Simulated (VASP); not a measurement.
# MnHg (P4/mmm) in VASP: further runs, part 2 of 2

VASP 6.6.1. The steps go on from the part before.

### Step 3. Single point, PBE, collinear spin, ferromagnetic start

Contents of INCAR:

```
ALGO     = Normal         # electronic algorithm
EDIFF    = 1E-6           # SCF threshold, eV
ENCUT    = 500            # plane-wave cutoff, eV
GGA      = PE             # functional
GGA_COMPAT= F            
ISIF     = 2              # what is computed and relaxed
ISMEAR   = -1             # smearing method
ISPIN    = 2              # spin polarisation
LASPH    = T              # aspherical terms in the spheres
LCHARG   = F              # write CHGCAR
LMAXMIX  = 4              # l up to which the mixer works
LORBIT   = 11             # projections on sites
LREAL    = F              # projectors in reciprocal space
LWAVE    = F              # write WAVECAR
MAGMOM   = 0 4.5          # initial moments
NBANDS   = 24             # bands
NELM     = 200            # most SCF steps
PREC     = Accurate       # precision mode
SIGMA    = 0.1            # smearing width, eV
```

Contents of KPOINTS:

```
k-points
0
Gamma
  7 7 7
```

Contents of POSCAR:

```
MnHg
1.0
    3.2880000000      0.0000000000      0.0000000000
    0.0000000000      3.2880000000      0.0000000000
    0.0000000000      0.0000000000      3.3130000000
Hg Mn
1 1
Direct
    0.0000000000      0.0000000000      0.0000000000
    0.5000000000      0.5000000000      0.5000000000
```

Potentials or basis: VASP PAW PBE potentials, release 64 (Hg, Mn_pv).

The run is started by

```
$ cat potpaw_PBE.64/Hg/POTCAR potpaw_PBE.64/Mn_pv/POTCAR > POTCAR
$ mpirun -np 1 vasp_std > vasp.out
```

Run time: 50 s. Hardware: 1 thread of AMD EPYC 7R43 (Zen 3), shared host; peak memory 0.15 GiB.

It converged, with:

```
Free energy                                           : -8.5211 eV
Pressure                                              : 2.2 GPa
Net moment                                            : 3.87 μB per cell
Site moments                                          : Hg -0.06; Mn +3.79 μB
Valence electrons inside the program's atomic spheres : Hg 10.60; Mn 11.42
```

Stress tensor (GPa, compression positive):
```
2.22 0.00 0.00
0.00 2.22 0.00
0.00 0.00 2.03
```

Levels at points of the mesh, in eV from the Fermi level:
Spin up:
```tsv
k point	band 11	band 12	band 13	band 14	band 15	band 16	band 17	band 18
(0.00, 0.00, 0.00)	-2.88	-1.99	-1.99	-1.99	4.83	5.05	5.05	8.83
```
Spin down:
| k point | band 7 | band 8 | band 9 | band 10 | band 11 | band 12 | band 13 | band 14 | band 15 | band 16 |
| --- | --- | --- | --- | --- | --- | --- | --- | --- | --- | --- |
| (0.00, 0.00, 0.00) | -7.08 | -7.08 | -7.06 | 0.33 | 0.35 | 1.51 | 1.51 | 1.53 | 5.19 | 5.40 |

Caveat: spin-orbit coupling is left out, which moves the levels of the heavy elements.

### Step 4. Single point, PBE, collinear spin, ferromagnetic start

Contents of INCAR:

```
SYSTEM = MnHg
PREC = Accurate
ENCUT = 500
EDIFF = 1E-6
ISMEAR = -1
SIGMA = 0.1
LREAL = .False.
LASPH = .True.
NELM = 200
ALGO = Normal
ISIF = 2
LWAVE = .False.
LCHARG = .False.
ISPIN = 2
MAGMOM = 0 4.5
LORBIT = 11
LMAXMIX = 4
GGA = PE
NBANDS = 24
GGA_COMPAT = .False.
```

Contents of KPOINTS:

```
Automatic mesh
0
Gamma
  7 7 7
  0 0 0
```

POSCAR is that of step 3.

The run is started by

```
$ cat potpaw_PBE.64/Hg/POTCAR potpaw_PBE.64/Mn_pv/POTCAR > POTCAR
$ mpirun -np 1 vasp_std > vasp.out
```

Wall time 49 s (1 thread of AMD EPYC 7R43 (Zen 3), shared host); peak memory 0.15 GiB.

It converged, with:

* Free energy: -8.5211 eV
* Pressure: 2.2 GPa
* Net moment: 3.87 μB per cell
* Site moments: Hg -0.06; Mn +3.79 μB
* Valence electrons inside the program's atomic spheres: Hg 10.60; Mn 11.42

Stress tensor (GPa, compression positive):
```
2.22 0.00 0.00
0.00 2.22 0.00
0.00 0.00 2.03
```

Levels at points of the mesh, in eV from the Fermi level:
Spin up:
| k point | band 12 | band 13 | band 14 | band 15 | band 16 | band 17 |
| --- | --- | --- | --- | --- | --- | --- |
| (0.00, 0.00, 0.00) | -1.99 | -1.99 | -1.99 | 4.83 | 5.05 | 5.05 |
Spin down:
```csv
k point,band 7,band 8,band 9,band 10,band 11,band 12,band 13,band 14,band 15,band 16
"(0.00, 0.00, 0.00)",-7.08,-7.08,-7.06,0.33,0.35,1.51,1.51,1.53,5.19,5.40
```

Caveat: spin-orbit coupling is left out, which moves the levels of the heavy elements.

### Step 5. Single point, PBE, collinear spin, ferromagnetic start

Contents of INCAR:

```
SYSTEM = MnHg
  PREC = Accurate
  ENCUT = 500
  EDIFF = 1E-6
  ISMEAR = -5
  SIGMA = 0.1
  LREAL = .FALSE.
  LASPH = .TRUE.
  NELM = 200
  ALGO = Normal
  ISIF = 2
  LWAVE = .FALSE.
  LCHARG = .FALSE.
  ISPIN = 2
  MAGMOM = 0 4.5
  LORBIT = 11
  LMAXMIX = 4
  GGA = PE
  NBANDS = 24
  GGA_COMPAT = .FALSE.
```

Contents of KPOINTS:

```
regular mesh
0
G
  7 7 7
  0 0 0
```

POSCAR is that of step 4.

The run is started by

```
$ cat potpaw_PBE.64/Hg/POTCAR potpaw_PBE.64/Mn_pv/POTCAR > POTCAR
$ mpirun -np 1 vasp_std > vasp.out
```

Run time: 60 s. Hardware: 1 thread of AMD EPYC 7R43 (Zen 3), shared host; peak memory 0.15 GiB.

The run converged. Its results:

```
Free energy                                           : -8.4944 eV
Pressure                                              : 2.0 GPa
Net moment                                            : 3.80 μB per cell
Site moments                                          : Hg -0.07; Mn +3.76 μB
Valence electrons inside the program's atomic spheres : Hg 10.61; Mn 11.42
```

Stress tensor (GPa, compression positive):
```
2.03 0.00 0.00
0.00 2.03 0.00
0.00 0.00 1.86
```

Levels at points of the mesh, in eV from the Fermi level:
Spin up:
| k point | band 12 | band 13 | band 14 | band 15 | band 16 | band 17 |
| --- | --- | --- | --- | --- | --- | --- |
| (0.00, 0.00, 0.00) | -1.97 | -1.97 | -1.96 | 4.86 | 5.08 | 5.08 |
Spin down:
```
           k point  band 9  band 10  band 11  band 12  band 13  band 14
(0.00, 0.00, 0.00)   -7.04     0.33     0.37     1.50     1.50     1.53
```

Caveat: spin-orbit coupling is left out, which moves the levels of the heavy elements; tetrahedron occupations give inexact forces and stress in metals.

### Step 6. Overview

| k mesh | smearing | gap on the mesh (eV) | pressure (GPa) | moment (μB) |
| --- | --- | --- | --- | --- |
| 4 × 4 × 4 | fermi-dirac 0.1 eV | none | 1.0 | 3.72 |
| 7 × 7 × 7 | fermi-dirac 0.1 eV | none | 2.2 | 3.87 |
| 7 × 7 × 7 | tetrahedron | none | 2.0 | 3.80 |

Alike in all rows: task single point; level PBE; potentials or basis VASP PAW PBE potentials, release 64 (Hg, Mn_pv); spin collinear, ferromagnetic start; cell as given; cutoff (eV) 500.

Caveats: some runs use coarse meshes; spin-orbit coupling is left out, which moves the levels of the heavy elements; tetrahedron occupations give inexact forces and stress in metals (at least some runs).

Absolute energies hang on the potentials; compare differences alone.
